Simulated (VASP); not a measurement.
# Ni (P6_3/mmc) in VASP: a series of runs

Runs on Ni. Level: revPBE. Tasks: single point.

Everything below comes from runs of VASP 6.6.1. Logs are shortened: lines on timing, memory, paths and dates and some standing lists are left out, and cuts for length are marked.

### Step 1. The cell of the first run

It takes space group P6_3/mmc (No. 194, hexagonal). Conventional cell: a = 2.500 Å, b = 2.500 Å, c = 4.110 Å, α = 90.00°, β = 90.00°, γ = 120.00°. Ni (site symmetry -6m2) has 12 Ni at 2.50 to 2.51 Å within 3.3 Å.

### Step 2. Single point, revPBE

File INCAR:

```
SYSTEM = Ni
  PREC = Accurate
  ENCUT = 520
  EDIFF = 1E-6
  ISMEAR = -1
  SIGMA = 0.1
  LREAL = .False.
  LASPH = .True.
  NELM = 100
  ALGO = Normal
  ISIF = 2
  LWAVE = .False.
  LCHARG = .False.
  GGA = RE
  NBANDS = 17
```

File KPOINTS:

```
regular mesh
0
Gamma
  24 24 13
  0 0 0
```

File POSCAR:

```
Ni
1.0
    2.4998113983      0.0000000000      0.0000000000
   -1.2499056991      2.1649001756      0.0000000000
    0.0000000000      0.0000000000      4.1095711363
Ni
2
Direct
    0.3333333333      0.6666666667      0.2500000000
    0.6666666667      0.3333333333      0.7500000000
```

Potentials or basis: VASP PAW PBE potentials, release 64 (Ni).

Command:

```console
cat potpaw_PBE.64/Ni/POTCAR > POTCAR
mpirun -np 1 vasp_std > vasp.out
```

OUTCAR:

```text
SYSTEM = Ni
   PREC = Accurate
   ENCUT = 520
   EDIFF = 1E-6
   ISMEAR = -1
   LREAL = .False.
   LASPH = .True.
   NELM = 100
   ISIF = 2
   GGA = RE

 ion  position               nearest neighbor table
   1  0.333  0.667  0.250-   2 2.51   2 2.51   2 2.51   2 2.51   2 2.51   2 2.51
   2  0.667  0.333  0.750-   1 2.51   1 2.51   1 2.51   1 2.51   1 2.51   1 2.51

  LATTYP: Found a hexagonal cell.
 ALAT       =     2.4998113983
 C/A-ratio  =     1.6439524754

  Lattice vectors:

 A1 = (   2.4998113983,   0.0000000000,   0.0000000000)
 A2 = (  -1.2499056991,   2.1649001756,   0.0000000000)
 A3 = (   0.0000000000,   0.0000000000,   4.1095711363)

Analysis of symmetry for initial positions (statically):
=====================================================================
 Subroutine PRICEL returns:
 Original cell was already a primitive cell.

 Routine SETGRP: Setting up the symmetry group for a
 hexagonal supercell.

 Subroutine GETGRP returns: Found 24 space group operations
 (whereof 12 operations were pure point group operations)
 out of a pool of 24 trial point group operations.

The static configuration has the point symmetry D_3d.
 The point group associated with its full space group is D_6h.

Analysis of symmetry for dynamics (positions and initial velocities):
=====================================================================
 Subroutine PRICEL returns:
 Original cell was already a primitive cell.

 Routine SETGRP: Setting up the symmetry group for a
 hexagonal supercell.

 Subroutine GETGRP returns: Found 24 space group operations
 (whereof 12 operations were pure point group operations)
 out of a pool of 24 trial point group operations.

The dynamic configuration has the point symmetry D_3d.
 The point group associated with its full space group is D_6h.

 Subroutine INISYM returns: Found 24 space group operations
 (whereof 12 operations are pure point group operations),
 and found     1 'primitive' translations

----------------------------------------------------------------------------------------

                                     Primitive cell

  volume of cell :      22.2404

  direct lattice vectors                    reciprocal lattice vectors
     2.499811398  0.000000000  0.000000000     0.400030179  0.230957531  0.000000000
    -1.249905699  2.164900176  0.000000000     0.000000000  0.461915063  0.000000000
     0.000000000  0.000000000  4.109571136     0.000000000  0.000000000  0.243334394

  length of vectors
     2.499811398  2.499811398  4.109571136     0.461915063  0.461915063  0.243334394

  position of ions in fractional coordinates (direct lattice)
     0.333333333  0.666666667  0.250000000
     0.666666667  0.333333333  0.750000000

  ion indices of the primitive-cell ions
   primitive index   ion index
                 1           1
                 2           2

----------------------------------------------------------------------------------------

 KPOINTS: regular mesh

Automatic generation of k-mesh.
 Grid dimensions read from file:
 generate k-points for:   24   24   13

 Generating k-lattice:

  Cartesian coordinates                     Fractional coordinates (reciprocal lattice)
     0.016667924  0.009623230  0.000000000     0.041666667 -0.000000000  0.000000000
     0.000000000  0.019246461  0.000000000     0.000000000  0.041666667  0.000000000
     0.000000000  0.000000000  0.018718030     0.000000000  0.000000000  0.076923077

  Length of vectors
     0.019246461  0.019246461  0.018718030

  Shift w.r.t. Gamma in fractional coordinates (k-lattice)
     0.000000000  0.000000000  0.000000000

 Subroutine IBZKPT returns following result:
 ===========================================

 Found    427 irreducible k-points:

 Following reciprocal coordinates:
            Coordinates               Weight
  0.000000  0.000000  0.000000      1.000000
  0.041667  0.000000  0.000000      6.000000
  0.083333  0.000000  0.000000      6.000000
  0.125000  0.000000  0.000000      6.000000
  0.166667  0.000000  0.000000      6.000000
  0.208333  0.000000  0.000000      6.000000
[... 16 lines left out ...]
  0.416667  0.041667  0.000000     12.000000
  0.458333  0.041667  0.000000     12.000000
 [... further k-points ...]
   k-points           NKPTS =    427   k-points in BZ     NKDIM =    427   number of bands    NBANDS=     17
   number of dos      NEDOS =    301   number of ions     NIONS =      2
   total plane-waves  NPLWV =  12800
   dimension x,y,z NGX =    20 NGY =   20 NGZ =   32
   dimension x,y,z NGXF=    40 NGYF=   40 NGZF=   64
   ions per type =               2
   NGX,Y,Z   is equivalent  to a cutoff of  13.30, 13.30, 12.95 a.u.
   NGXF,Y,Z  is equivalent  to a cutoff of  26.60, 26.60, 25.89 a.u.
 SYSTEM =  Ni
   PREC   = accura    normal or accurate (medium, high low for compatibility)
   ISTART =      0    job   : 0-new  1-cont  2-samecut
   ICHARG =      2    charge: 1-file 2-atom 10-const
   ISPIN  =      1    spin polarized calculation?
   LNONCOLLINEAR =      F non collinear calculations
   LSORBIT =      F    spin-orbit coupling
   LASPH  =      T    aspherical Exc in radial PAW
   ENCUT  =  520.0 eV  38.22 Ry    6.18 a.u.   4.65  4.65  7.64*2*pi/ulx,y,z
   NELM   =    100;   NELMIN=  2; NELMDL= -5     # of ELM steps
   EDIFF  = 0.1E-05   stopping-criterion for ELM
   LREAL  =      F    real-space projection
   EDIFFG = 0.1E-04   stopping-criterion for IOM
   NSW    =      0    number of steps for IOM
   IBRION =     -1    ionic relax: 0-MD 1-quasi-New 2-CG
   NFREE  =      0    steps in history (QN), initial steepest desc. (CG)
   ISIF   =      2    stress and relaxation
   ISYM   =      2    0-nonsym 1-usesym 2-fastsym
   POTIM  = 0.5000    time-step for ionic-motion
   TEBEG  =    0.0;   TEEND  =   0.0 temperature during run
   PSTRESS=    0.0 pullay stress
   NELECT =      20.0000    total number of electrons
   NUPDOWN=      -1.0000    fix difference up-down
   EMIN   =  10.00;   EMAX   =-10.00  energy-range for DOS
   EFERMI =   0.00;   METHOD = LEGACY
   ISMEAR =    -1;   SIGMA  =   0.10  broadening in eV -4-tet -1-fermi 0-gaus
   EFERMI_NEDOS =   21; number of points for ismear=-14 and -15
   IALGO  =     38    algorithm
   IMIX   =      4    mixing-type and parameters
     AMIX     =   0.40;   BMIX     =  1.00
     AMIX_MAG =   1.60;   BMIX_MAG =  1.00
  volume/ion in A,a.u.               =      11.12        75.04
  Fermi-wavevector in a.u.,A,eV,Ry     =   1.580172  2.986092 33.972968  2.496943
  Thomas-Fermi vector in A             =   2.680440
   LORBIT       =      0    0 simple, 1 ext, 2 COOP (PROOUT), +10 PAW based schemes
   GGA     = RE    functional components
   LHFCALC =     F    Hartree Fock is set to
   AEXX    =    0.0000 exact exchange contribution
   IVDW    =     0    specifies the selected vdW correction
   LEPSILON=     F    determine dielectric tensor
   LRPA    =     F    only Hartree local field effects (RPA)
 non-spin polarized calculation
  energy-cutoff  :      520.00
  volume of cell :       22.24
 maximum number of plane-waves:       622
 NGX is ok and might be reduce to    20
   NGX =  9   NGY =  9   NGZ = 15

 number of electron      20.0000010 magnetization

 Free energy of the ion-electron system (eV)
  ---------------------------------------------------
  ext. energy  EPLUGINS =         0.00000000
  ---------------------------------------------------
  free energy    TOTEN  =       -10.06653399 eV

  energy without entropy =       -9.87385830  energy(sigma->0) =       -9.97019614

 E-fermi :   9.0286     XC(G=0): -13.0333

 val. band max:        9.0279807395   @ k =   0.4167   0.0000   0.0000
 cond. band min:       9.0287203350   @ k =   0.1250   0.0000   0.3846
 fundamental gap:      0.0007395955
 Fermi energy:         9.0285813786

 k-point     1 :       0.0000    0.0000    0.0000
  band No.  band energies     occupation
      1       0.3059      2.00000
      2       4.6980      2.00000
      3       7.1898      2.00000
      4       7.2730      2.00000
      5       7.2730      2.00000
      6       7.5365      2.00000
[... 9 lines left out ...]
     16      33.4204      0.00000
     17      34.2594      0.00000

 k-point     2 :       0.0417    0.0000    0.0000
  band No.  band energies     occupation
      1       0.3658      2.00000
      2       4.7363      2.00000
      3       7.1380      2.00000
      4       7.2989      2.00000
      5       7.3174      2.00000
      6       7.5221      2.00000
[... 9 lines left out ...]
     16      32.5816      0.00000
     17      34.3025      0.00000

 k-point     3 :       0.0833    0.0000    0.0000
  band No.  band energies     occupation
      1       0.5443      2.00000
      2       4.8472      2.00000
      3       7.0429      2.00000
      4       7.3755      2.00000
      5       7.3863      2.00000
      6       7.4881      2.00000
[... 9 lines left out ...]
     16      31.6576      0.00000
     17      34.3861      0.00000

 k-point     4 :       0.1250    0.0000    0.0000
  band No.  band energies     occupation
      1       0.8378      2.00000
      2       5.0184      2.00000
      3       6.9264      2.00000
      4       7.2948      2.00000
      5       7.3838      2.00000
      6       7.4993      2.00000
[... 9 lines left out ...]
     16      31.1599      0.00000
     17      34.0573      0.00000
[... 343 lines left out ...]
      1       4.4605      2.00000
      2       5.4482      2.00000
      3       5.6574      2.00000
      4       6.7374      2.00000
      5       7.2373      2.00000
      6       7.3562      2.00000
[... 9 lines left out ...]
     16      23.8700      0.00000
     17      24.6936      0.00000

 k-point    23 :       0.4167    0.0417    0.0000
  band No.  band energies     occupation
      1       4.8276      2.00000
      2       5.3581      2.00000
      3       5.5773      2.00000
      4       6.8746      2.00000
      5       7.2099      2.00000
      6       7.2968      2.00000
[... 9 lines left out ...]
     16      23.1444      0.00000
     17      23.8268      0.00000

 k-point    24 :       0.4583    0.0417    0.0000
  band No.  band energies     occupation
      1       5.0269      2.00000
      2       5.2830      2.00000
      3       5.5376      2.00000
      4       6.9805      2.00000
      5       7.1997      2.00000
      6       7.2623      2.00000
[... 9 lines left out ...]
     16      22.4008      0.00000
     17      23.5666      0.00000

 [... further k-points ...]
[... 5 lines left out ...]
  --------------------------------------------------------------------------------------
  -------------------------------------------------------------------------------------
  Total        0.0413822      0.0413822      0.0244699      0.0000000      0.0000000      0.0000000
  in kB        2.9811418      2.9811418      1.7627893      0.0000000      0.0000000      0.0000000
  external PRESSURE =       2.5750243 kB  Pullay stress =       0.0000000 kB

 VOLUME and BASIS-vectors are now :
 -----------------------------------------------------------------------------
  energy-cutoff  :      520.00
  volume of cell :       22.24
      direct lattice vectors                 reciprocal lattice vectors
     2.499811398  0.000000000  0.000000000     0.400030179  0.230957531  0.000000000
    -1.249905699  2.164900176  0.000000000     0.000000000  0.461915063  0.000000000
     0.000000000  0.000000000  4.109571136     0.000000000  0.000000000  0.243334394

 POSITION                                       TOTAL-FORCE (eV/Angst)
 -----------------------------------------------------------------------------------
     -0.00000      1.44327      1.02739         0.000000      0.000000      0.000000
      1.24991      0.72163      3.08218         0.000000     -0.000000      0.000000
 -----------------------------------------------------------------------------------
    total drift:                               -0.000000      0.000000     -0.000000

  FREE ENERGIE OF THE ION-ELECTRON SYSTEM (eV)
  ---------------------------------------------------
  free  energy   TOTEN  =       -10.0665339875 eV

  energy  without entropy=       -9.8738582985  energy(sigma->0) =       -9.97019614
```

It took 100 s on 1 thread of AMD EPYC 9R45 (Zen 5), shared host; peak memory 0.21 GiB.

Results:

| Item | Value |
| --- | --- |
| Free energy | -10.0665 eV |
| Pressure | 0.3 GPa |
| Band gap on the k mesh | zero (band 10 reaches 9.11 eV, above the bottom of band 11 at 8.62 eV) |

Levels at points of the mesh, in eV from the Fermi level:
| k point | band 7 | band 8 | band 9 | band 10 | band 11 | band 12 | band 13 | band 14 |
| --- | --- | --- | --- | --- | --- | --- | --- | --- |
| (0.00, 0.00, 0.00) | -1.49 | -1.09 | -1.09 | -0.20 | -0.17 | -0.17 | 5.81 | 22.51 |
| (0.50, 0.00, 0.00) | -1.47 | -0.04 | 0.00 | 0.07 | 1.53 | 3.33 | 9.39 | 9.91 |

Caveat: the PAW data sets were made with another functional, which shifts forces and pressure a little; the run has no spin polarisation.

### Step 3. Single point, revPBE, collinear spin, ferromagnetic start

This run uses another cell than the first one, of 11.17 Å³/atom, 1.004 times its volume.

File INCAR:

```
SYSTEM = Ni
ALGO     = Normal         ! electronic algorithm
EDIFF    = 1E-6           ! SCF threshold, eV
ENCUT    = 520            ! plane-wave cutoff, eV
GGA      = RE             ! functional
ISIF     = 2              ! what is computed and relaxed
ISMEAR   = -1             ! smearing method
ISPIN    = 2              ! spin polarisation
LASPH    = .True.         ! aspherical terms in the spheres
LCHARG   = .False.        ! write CHGCAR
LMAXMIX  = 4              ! l up to which the mixer works
LORBIT   = 11             ! projections on sites
LREAL    = .False.        ! projectors in reciprocal space
LWAVE    = .False.        ! write WAVECAR
MAGMOM   = 0.731 0.731    ! initial moments
NBANDS   = 21             ! bands
NELM     = 150            ! most SCF steps
PREC     = Accurate       ! precision mode
SIGMA    = 0.05           ! smearing width, eV
```

File KPOINTS:

```
k-points
0
Gamma
  24 24 13
  0 0 0
```

File POSCAR:

```
Ni
1.0
    2.5065785448      0.0000000000      0.0000000000
   -1.2532892724      2.1707606964      0.0000000000
    0.0000000000      0.0000000000      4.1049979308
Ni
2
Direct
    0.3333333333      0.6666666667      0.2500000000
    0.6666666667      0.3333333333      0.7500000000
```

Potentials or basis: VASP PAW PBE potentials, release 64 (Ni).

Command:

```console
cat potpaw_PBE.64/Ni/POTCAR > POTCAR
mpirun -np 1 vasp_std > vasp.out
```

OUTCAR:

```text
SYSTEM = Ni
   EDIFF = 1E-6
   ENCUT = 520
   GGA = RE
   ISIF = 2
   ISMEAR = -1
   ISPIN = 2
   LASPH = .True.
   LORBIT = 11
   LREAL = .False.
   NELM = 150
   PREC = Accurate

 ion  position               nearest neighbor table
   1  0.333  0.667  0.250-   2 2.51   2 2.51   2 2.51   2 2.51   2 2.51   2 2.51
   2  0.667  0.333  0.750-   1 2.51   1 2.51   1 2.51   1 2.51   1 2.51   1 2.51

  LATTYP: Found a hexagonal cell.
 ALAT       =     2.5065785448
 C/A-ratio  =     1.6376897262

  Lattice vectors:

 A1 = (   2.5065785448,   0.0000000000,   0.0000000000)
 A2 = (  -1.2532892724,   2.1707606964,   0.0000000000)
 A3 = (   0.0000000000,   0.0000000000,   4.1049979308)

Analysis of symmetry for initial positions (statically):
[... 1370 lines left out ...]
  volume of cell :       22.34
      direct lattice vectors                 reciprocal lattice vectors
     2.506578545  0.000000000  0.000000000     0.398950195  0.230334003  0.000000000
    -1.253289272  2.170760696  0.000000000     0.000000000  0.460668005  0.000000000
     0.000000000  0.000000000  4.104997931     0.000000000  0.000000000  0.243605482

 POSITION                                       TOTAL-FORCE (eV/Angst)
 -----------------------------------------------------------------------------------
     -0.00000      1.44717      1.02625         0.000000      0.000000      0.000000
      1.25329      0.72359      3.07875        -0.000000     -0.000000      0.000000
 -----------------------------------------------------------------------------------
    total drift:                               -0.000000      0.000000     -0.000000

  FREE ENERGIE OF THE ION-ELECTRON SYSTEM (eV)
  ---------------------------------------------------
  free  energy   TOTEN  =       -10.0902963731 eV

  energy  without entropy=      -10.0535763367  energy(sigma->0) =      -10.07193635

 total charge

# of ion       s       p       d       tot
------------------------------------------
    1        0.485   0.474   8.302   9.260
    2        0.485   0.474   8.302   9.260
--------------------------------------------------
tot          0.969   0.948  16.604  18.520

 magnetization (x)

# of ion       s       p       d       tot
------------------------------------------
    1       -0.005  -0.026   0.692   0.662
    2       -0.005  -0.026   0.692   0.662
--------------------------------------------------
tot         -0.010  -0.051   1.385   1.323
```

OSZICAR:

```text
N       E                     dE             d eps       ncg     rms          rms(c)
DAV:   1     0.974310850768E+02    0.97431E+02   -0.88681E+03 38238   0.134E+03
DAV:   2    -0.635148651204E+01   -0.10378E+03   -0.95923E+02 36428   0.233E+02
DAV:   3    -0.119196187740E+02   -0.55681E+01   -0.53300E+01 41093   0.617E+01
DAV:   4    -0.119868597189E+02   -0.67241E-01   -0.67190E-01 41213   0.647E+00
DAV:   5    -0.119886309552E+02   -0.17712E-02   -0.17712E-02 41429   0.105E+00    0.134E+01
DAV:   6    -0.107606155290E+02    0.12280E+01   -0.69132E+00 41874   0.559E+01    0.875E+00
DAV:   7    -0.101202908701E+02    0.64032E+00   -0.15190E+00 41176   0.230E+01    0.265E+00
DAV:   8    -0.100957108019E+02    0.24580E-01   -0.12073E-02 48153   0.130E+00    0.134E+00
DAV:   9    -0.100912830666E+02    0.44277E-02   -0.71463E-04 57673   0.361E-01    0.375E-01
DAV:  10    -0.100903497134E+02    0.93335E-03   -0.12504E-04 53750   0.191E-01    0.817E-02
DAV:  11    -0.100902951035E+02    0.54610E-04   -0.53396E-05 50884   0.102E-01    0.260E-02
DAV:  12    -0.100902972308E+02   -0.21273E-05   -0.39549E-06 47036   0.297E-02    0.219E-02
DAV:  13    -0.100902963731E+02    0.85766E-06   -0.12882E-06 30843   0.134E-02
   1 F= -.10090296E+02 E0= -.10071936E+02  d E =-.367200E-01  mag=     1.2937
```

Run time: 3.4 min. Hardware: 1 thread of Intel Xeon Platinum 8559C (Emerald Rapids), shared host; peak memory 0.36 GiB.

What came out:

```
Free energy                                           : -10.0903 eV
Pressure                                              : -0.1 GPa
Net moment                                            : 1.29 μB per cell
Site moments                                          : Ni +0.66 μB
Valence electrons inside the program's atomic spheres : Ni 9.26
```

Stress tensor (GPa, compression positive):
```
-0.34  0.00  0.00
 0.00 -0.34  0.00
 0.00  0.00  0.24
```

Levels at points of the mesh, in eV from the Fermi level:
Spin up:
| k point | band 8 | band 9 | band 10 | band 11 | band 12 | band 13 | band 14 | band 15 |
| --- | --- | --- | --- | --- | --- | --- | --- | --- |
| (0.00, 0.00, 0.00) | -1.66 | -1.66 | -0.76 | -0.76 | -0.30 | 5.43 | 22.33 | 24.00 |
| (0.50, 0.00, 0.00) | -0.66 | -0.59 | -0.54 | 1.09 | 2.92 | 9.14 | 9.67 | 12.14 |
Spin down:
```
           k point  band 5  band 6  band 7  band 8  band 9  band 10  band 11  band 12  band 13  band 14
(0.00, 0.00, 0.00)   -1.60   -1.33   -1.33   -0.96   -0.96    -0.38    -0.01    -0.01     5.84    22.16
(0.50, 0.00, 0.00)   -1.70   -1.66   -1.31    0.14    0.17     0.26     1.57     3.30     9.24     9.76
```

Caveat: the PAW data sets were made with another functional, which shifts forces and pressure a little.
